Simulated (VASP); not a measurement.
Set up this calculation in VASP 6.6.1, as the native input.

```
Task                   : single point
Functional             : LDA
Potentials or basis    : VASP PAW LDA potentials, release 64 (Mn_sv, O)
Cutoff                 : 700 eV
k mesh                 : 11 × 11 × 6
Occupations            : fermi-dirac, width 0.05 eV
Spin                   : collinear spin, ferromagnetic start
Starting moments       : [4.0, 0.0, 0.0] μB
Dipole correction      : no
Further INCAR settings : ALGO = Normal; EDIFF = 1e-06; NBANDS = 24
```

The structure of MnO2 lies in POSCAR:

```
MnO2
1.0
    2.8565781804      0.0000000000      0.0000000000
   -1.4282890902      2.4738692722      0.0000000000
    0.0000000000      0.0000000000      4.6013740589
Mn O
1 2
Direct
    0.0000000000      0.0000000000      0.5000000000
    0.3333333333      0.6666666667      0.7062925700
    0.6666666667      0.3333333333      0.2937074300
```

One way to write it, as run:

INCAR

```
ALGO = Normal
EDIFF = 1E-6
ENCUT = 700
GGA = CA
GGA_COMPAT = F
ISIF = 2
ISMEAR = -1
ISPIN = 2
LASPH = T
LCHARG = F
LMAXMIX = 4
LORBIT = 11
LREAL = F
LWAVE = F
MAGMOM = 4 0 0
NBANDS = 24
NELM = 200
PREC = Accurate
SIGMA = 0.05
```

KPOINTS

```
k-points
0
Gamma
  11 11 6
```

Potentials or basis: VASP PAW LDA potentials, release 64 (Mn_sv, O).

Command:

```console
$ cat potpaw_LDA.64/Mn_sv/POTCAR potpaw_LDA.64/O/POTCAR > POTCAR
$ mpirun -np 1 vasp_std > vasp.out
```

It gave:

The pressure is -8.8 GPa. The largest force is 0.531 eV/Å and the band gap on the k mesh is 0.33 eV (least direct gap 0.36 eV). The net moment is 3.00 μB per cell and the site moments are Mn +2.67; O +0.06 μB. The valence electrons inside the program's atomic spheres are Mn 12.80; O 4.96.

Caveat: the cell stands under tension; a cell with one magnetic atom can't hold antiferromagnetic order, which such compounds often take.

Wall time 5.4 min on 1 thread of AMD EPYC 7R43 64-Core Processor (Zen 3), with other jobs on the host, peak memory 0.23 GiB.
